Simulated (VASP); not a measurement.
# CdSe (F-43m) in VASP: a series of runs

Runs on CdSe. Level: LDA. Tasks: single point.

All numbers are computed with VASP 6.6.1; they aren't measurements. Logs are shortened: lines on timing, memory, paths and dates and some standing lists are left out, and cuts for length are marked.

**1. The cell of the first run**

The structure is cubic, space group F-43m (No. 216). Conventional cell: a = 6.050 Å, b = 6.050 Å, c = 6.050 Å, α = 90.00°, β = 90.00°, γ = 90.00°. Within 3.5 Å of Cd (site symmetry -43m) lie 4 Se at 2.62 Å. Within 3.5 Å of Se (site symmetry -43m) lie 4 Cd at 2.62 Å.

**2. Single point, LDA**

Input file INCAR:

```
PREC = Accurate
ENCUT = 500
EDIFF = 1E-6
ISMEAR = 0
SIGMA = 0.1
LREAL = F
LASPH = T
NELM = 120
ALGO = Normal
ISIF = 2
LWAVE = F
LCHARG = T
GGA = CA
LELF = T
LVHAR = T
NBANDS = 16
GGA_COMPAT = F
```

Input file KPOINTS:

```
Automatic mesh
0
Gamma
  6 6 6
```

Input file POSCAR:

```
CdSe
1.0
    0.0000000000      3.0250000000      3.0250000000
    3.0250000000      0.0000000000      3.0250000000
    3.0250000000      3.0250000000      0.0000000000
Cd Se
1 1
Direct
    0.0000000000      0.0000000000      0.0000000000
    0.2500000000      0.2500000000      0.2500000000
```

Potentials or basis: VASP PAW LDA potentials, release 64 (Cd, Se).

The run is started by

```sh
> cat potpaw_LDA.64/Cd/POTCAR potpaw_LDA.64/Se/POTCAR > POTCAR
> mpirun -np 1 vasp_std > vasp.out
```

OUTCAR:

```text
PREC = Accurate
   ENCUT = 500
   EDIFF = 1E-6
   ISMEAR = 0
   LREAL = F
   LASPH = T
   NELM = 120
   ISIF = 2
   GGA = CA

 ion  position               nearest neighbor table
   1  0.000  0.000  0.000-   2 2.62   2 2.62   2 2.62   2 2.62
   2  0.250  0.250  0.250-   1 2.62   1 2.62   1 2.62   1 2.62

  LATTYP: Found a face centered cubic cell.
 ALAT       =     6.0500000000

  Lattice vectors:

 A1 = (   0.0000000000,   3.0250000000,   3.0250000000)
 A2 = (   3.0250000000,   0.0000000000,   3.0250000000)
 A3 = (   3.0250000000,   3.0250000000,   0.0000000000)

Analysis of symmetry for initial positions (statically):
=====================================================================
 Subroutine PRICEL returns:
 Original cell was already a primitive cell.

 Routine SETGRP: Setting up the symmetry group for a
 face centered cubic supercell.

 Subroutine GETGRP returns: Found 24 space group operations
 (whereof 24 operations were pure point group operations)
 out of a pool of 48 trial point group operations.

The static configuration has the point symmetry T_d .

Analysis of symmetry for dynamics (positions and initial velocities):
=====================================================================
 Subroutine PRICEL returns:
 Original cell was already a primitive cell.

 Routine SETGRP: Setting up the symmetry group for a
 face centered cubic supercell.

 Subroutine GETGRP returns: Found 24 space group operations
 (whereof 24 operations were pure point group operations)
 out of a pool of 48 trial point group operations.

The dynamic configuration has the point symmetry T_d .

 Subroutine INISYM returns: Found 24 space group operations
 (whereof 24 operations are pure point group operations),
 and found     1 'primitive' translations

----------------------------------------------------------------------------------------

                                     Primitive cell

  volume of cell :      55.3613

  direct lattice vectors                    reciprocal lattice vectors
     0.000000000  3.025000000  3.025000000    -0.165289256  0.165289256  0.165289256
     3.025000000  0.000000000  3.025000000     0.165289256 -0.165289256  0.165289256
     3.025000000  3.025000000  0.000000000     0.165289256  0.165289256 -0.165289256

  length of vectors
     4.277996026  4.277996026  4.277996026     0.286289390  0.286289390  0.286289390

  position of ions in fractional coordinates (direct lattice)
     0.000000000  0.000000000  0.000000000
     0.250000000  0.250000000  0.250000000

  ion indices of the primitive-cell ions
   primitive index   ion index
                 1           1
                 2           2

----------------------------------------------------------------------------------------

 KPOINTS: Automatic mesh

Automatic generation of k-mesh.
 Grid dimensions read from file:
 generate k-points for:    6    6    6

 Generating k-lattice:

  Cartesian coordinates                     Fractional coordinates (reciprocal lattice)
    -0.027548209  0.027548209  0.027548209     0.166666667  0.000000000  0.000000000
     0.027548209 -0.027548209  0.027548209     0.000000000  0.166666667  0.000000000
     0.027548209  0.027548209 -0.027548209     0.000000000  0.000000000  0.166666667

  Length of vectors
     0.047714898  0.047714898  0.047714898

  Shift w.r.t. Gamma in fractional coordinates (k-lattice)
     0.000000000  0.000000000  0.000000000

 Subroutine IBZKPT returns following result:
 ===========================================

 Found     16 irreducible k-points:

 Following reciprocal coordinates:
            Coordinates               Weight
  0.000000  0.000000  0.000000      1.000000
  0.166667  0.000000  0.000000      8.000000
  0.333333  0.000000  0.000000      8.000000
  0.500000  0.000000  0.000000      4.000000
  0.166667  0.166667  0.000000      6.000000
  0.333333  0.166667  0.000000     24.000000
[... 8 lines left out ...]
 -0.333333  0.333333  0.166667     24.000000
 -0.333333  0.500000  0.166667     12.000000
   k-points           NKPTS =     16   k-points in BZ     NKDIM =     16   number of bands    NBANDS=     16
   number of dos      NEDOS =    301   number of ions     NIONS =      2
   total plane-waves  NPLWV =  32768
   dimension x,y,z NGX =    32 NGY =   32 NGZ =   32
   dimension x,y,z NGXF=    64 NGYF=   64 NGZF=   64
   ions per type =               1   1
   NGX,Y,Z   is equivalent  to a cutoff of  12.44, 12.44, 12.44 a.u.
   NGXF,Y,Z  is equivalent  to a cutoff of  24.87, 24.87, 24.87 a.u.
 SYSTEM =  unknown system
   PREC   = accura    normal or accurate (medium, high low for compatibility)
   ISTART =      0    job   : 0-new  1-cont  2-samecut
   ICHARG =      2    charge: 1-file 2-atom 10-const
   ISPIN  =      1    spin polarized calculation?
   LNONCOLLINEAR =      F non collinear calculations
   LSORBIT =      F    spin-orbit coupling
   LASPH  =      T    aspherical Exc in radial PAW
   ENCUT  =  500.0 eV  36.75 Ry    6.06 a.u.   7.80  7.80  7.80*2*pi/ulx,y,z
   NELM   =    120;   NELMIN=  2; NELMDL= -5     # of ELM steps
   EDIFF  = 0.1E-05   stopping-criterion for ELM
   LREAL  =      F    real-space projection
   EDIFFG = 0.1E-04   stopping-criterion for IOM
   NSW    =      0    number of steps for IOM
   IBRION =     -1    ionic relax: 0-MD 1-quasi-New 2-CG
   NFREE  =      0    steps in history (QN), initial steepest desc. (CG)
   ISIF   =      2    stress and relaxation
   ISYM   =      2    0-nonsym 1-usesym 2-fastsym
   POTIM  = 0.5000    time-step for ionic-motion
   TEBEG  =    0.0;   TEEND  =   0.0 temperature during run
   PSTRESS=    0.0 pullay stress
   NELECT =      18.0000    total number of electrons
   NUPDOWN=      -1.0000    fix difference up-down
   EMIN   =  10.00;   EMAX   =-10.00  energy-range for DOS
   EFERMI =   0.00;   METHOD = LEGACY
   ISMEAR =     0;   SIGMA  =   0.10  broadening in eV -4-tet -1-fermi 0-gaus
   EFERMI_NEDOS =   21; number of points for ismear=-14 and -15
   IALGO  =     38    algorithm
   IMIX   =      4    mixing-type and parameters
     AMIX     =   0.40;   BMIX     =  1.00
     AMIX_MAG =   1.60;   BMIX_MAG =  1.00
  volume/ion in A,a.u.               =      27.68       186.80
  Fermi-wavevector in a.u.,A,eV,Ry     =   1.125720  2.127302 17.241915  1.267245
  Thomas-Fermi vector in A             =   2.262398
   LORBIT       =      0    0 simple, 1 ext, 2 COOP (PROOUT), +10 PAW based schemes
   GGA     = CA    functional components
   LHFCALC =     F    Hartree Fock is set to
   AEXX    =    0.0000 exact exchange contribution
   IVDW    =     0    specifies the selected vdW correction
   LEPSILON=     F    determine dielectric tensor
   LRPA    =     F    only Hartree local field effects (RPA)
 non-spin polarized calculation
 Gauss-broadening in eV      SIGMA  =   0.10
  energy-cutoff  :      500.00
  volume of cell :       55.36
 maximum number of plane-waves:      1420
   NGX = 15   NGY = 15   NGZ = 15

 number of electron      17.9999995 magnetization

 Free energy of the ion-electron system (eV)
  ---------------------------------------------------
  ext. energy  EPLUGINS =         0.00000000
  ---------------------------------------------------
  free energy    TOTEN  =        -6.75552364 eV

  energy without entropy =       -6.75550475  energy(sigma->0) =       -6.75551420

 E-fermi :   1.1568     XC(G=0):  -9.3603

 val. band max:        0.9478803148   @ k =   0.0000   0.0000   0.0000
 cond. band min:       1.3405323902   @ k =   0.0000   0.0000   0.0000
 fundamental gap:      0.3926520754
 Fermi energy:         1.1568322275

 k-point     1 :       0.0000    0.0000    0.0000
  band No.  band energies     occupation
      1     -11.7896      2.00000
      2      -7.0648      2.00000
      3      -7.0648      2.00000
      4      -7.0648      2.00000
      5      -6.6682      2.00000
      6      -6.6682      2.00000
[... 8 lines left out ...]
     15      12.0735      0.00000
     16      12.0735      0.00000

 k-point     2 :       0.1667    0.0000    0.0000
  band No.  band energies     occupation
      1     -11.6925      2.00000
      2      -7.0344      2.00000
      3      -7.0344      2.00000
      4      -6.9773      2.00000
      5      -6.6694      2.00000
      6      -6.6694      2.00000
[... 8 lines left out ...]
     15      11.0114      0.00000
     16      11.2497      0.00000

 k-point     3 :       0.3333    0.0000    0.0000
  band No.  band energies     occupation
      1     -11.4947      2.00000
      2      -6.9838      2.00000
      3      -6.9838      2.00000
      4      -6.6661      2.00000
      5      -6.6581      2.00000
      6      -6.6581      2.00000
[... 8 lines left out ...]
     15      11.4484      0.00000
     16      11.4484      0.00000

 k-point     4 :       0.5000    0.0000    0.0000
  band No.  band energies     occupation
      1     -11.3947      2.00000
      2      -6.9658      2.00000
      3      -6.9658      2.00000
      4      -6.6435      2.00000
      5      -6.6435      2.00000
      6      -6.3637      2.00000
[... 8 lines left out ...]
     15      13.0609      0.00000
     16      13.0609      0.00000
[... 172 lines left out ...]
 k-point    14 :       0.5000    0.3333    0.1667
  band No.  band energies     occupation
      1     -11.3669      2.00000
      2      -6.9113      2.00000
      3      -6.9033      2.00000
      4      -6.7447      2.00000
      5      -6.6408      2.00000
      6      -6.4269      2.00000
[... 8 lines left out ...]
     15      13.0119      0.00000
     16      14.0662      0.00000

 k-point    15 :      -0.3333    0.3333    0.1667
  band No.  band energies     occupation
      1     -11.3026      2.00000
      2      -6.9054      2.00000
      3      -6.8744      2.00000
      4      -6.7040      2.00000
      5      -6.6576      2.00000
      6      -6.2201      2.00000
[... 8 lines left out ...]
     15      12.7473      0.00000
     16      13.9915      0.00000

 k-point    16 :      -0.3333    0.5000    0.1667
  band No.  band energies     occupation
      1     -11.2713      2.00000
      2      -6.8716      2.00000
      3      -6.8461      2.00000
      4      -6.7371      2.00000
      5      -6.6396      2.00000
      6      -6.1930      2.00000
[... 8 lines left out ...]
     15      13.6814      0.00000
     16      13.9288      0.00000

------------------------ aborting loop because EDIFF is reached ----------------------------------------

  FORCE on cell =-STRESS in cart. coord.  units (eV):
  Direction    XX          YY          ZZ          XY          YZ          ZX
  --------------------------------------------------------------------------------------
  -------------------------------------------------------------------------------------
  Total       -0.2431776     -0.2431776     -0.2431776      0.0000000      0.0000000      0.0000000
  in kB       -7.0376554     -7.0376554     -7.0376554      0.0000000      0.0000000      0.0000000
  external PRESSURE =      -7.0376554 kB  Pullay stress =       0.0000000 kB

 VOLUME and BASIS-vectors are now :
 -----------------------------------------------------------------------------
  energy-cutoff  :      500.00
  volume of cell :       55.36
      direct lattice vectors                 reciprocal lattice vectors
     0.000000000  3.025000000  3.025000000    -0.165289256  0.165289256  0.165289256
     3.025000000  0.000000000  3.025000000     0.165289256 -0.165289256  0.165289256
     3.025000000  3.025000000  0.000000000     0.165289256  0.165289256 -0.165289256

 POSITION                                       TOTAL-FORCE (eV/Angst)
 -----------------------------------------------------------------------------------
      0.00000      0.00000      0.00000        -0.000000     -0.000000     -0.000000
      1.51250      1.51250      1.51250         0.000000      0.000000      0.000000
 -----------------------------------------------------------------------------------
    total drift:                                0.000000      0.000000     -0.000000

  FREE ENERGIE OF THE ION-ELECTRON SYSTEM (eV)
  ---------------------------------------------------
  free  energy   TOTEN  =        -6.7555236449 eV

  energy  without entropy=       -6.7555047511  energy(sigma->0) =       -6.75551420
```

Run time: 7.8 s. Hardware: 1 thread of Intel Xeon (Emerald Rapids), shared host; peak memory 0.16 GiB.

Results:

- Free energy: -6.7555 eV
- Pressure: -0.7 GPa
- Band gap on the k mesh: 0.39 eV

Caveat: semilocal functionals underestimate gaps, and a narrow one can read as zero.

**3. Single point, LDA**

This run uses another cell than the first one, of 27.11 Å³/atom.

Input file INCAR:

```
ALGO = Normal ; EDIFF = 1E-6
ENCUT = 500 ; GGA = CA
GGA_COMPAT = F ; ISIF = 2
ISMEAR = 0 ; LASPH = T
LCHARG = F ; LREAL = F
LWAVE = F ; NBANDS = 16
NELM = 120 ; PREC = Accurate
SIGMA = 0.02
```

Input file KPOINTS:

```
k-points
0
Gamma
  10 10 10
```

Input file POSCAR:

```
CdSe
1.0
    0.0000000000      3.0040106645      3.0040106645
    3.0040106645      0.0000000000      3.0040106645
    3.0040106645      3.0040106645      0.0000000000
Cd Se
1 1
Direct
    0.0000000000      0.0000000000      0.0000000000
    0.2500000000      0.2500000000      0.2500000000
```

Potentials or basis: VASP PAW LDA potentials, release 64 (Cd, Se).

The run is started by

```sh
> cat potpaw_LDA.64/Cd/POTCAR potpaw_LDA.64/Se/POTCAR > POTCAR
> mpirun -np 1 vasp_std > vasp.out
```

Wall time 18 s (1 thread of Intel Xeon (Emerald Rapids), shared host); peak memory 0.18 GiB.

It converged, with:

| Item | Value |
| --- | --- |
| Free energy | -6.7623 eV |
| Pressure | 0.5 GPa |
| Band gap on the k mesh | 0.44 eV |

Levels at points of the mesh, in eV from the valence-band top:
```
           k point  band 5  band 6  band 7  band 8  band 9  band 10  band 11  band 12  band 13  band 14
(0.00, 0.00, 0.00)   -7.67   -7.67    0.00    0.00    0.00     0.44     5.80     5.80     5.80     9.65
(0.50, 0.00, 0.00)   -7.64   -7.35   -4.70   -0.82   -0.82     2.24     6.32     6.32     7.30     9.90
(0.50, 0.50, 0.00)   -7.60   -7.28   -4.33   -2.02   -2.02     2.87     3.64     9.06    10.24    10.24
```

Caveat: semilocal functionals underestimate gaps, and a narrow one can read as zero.
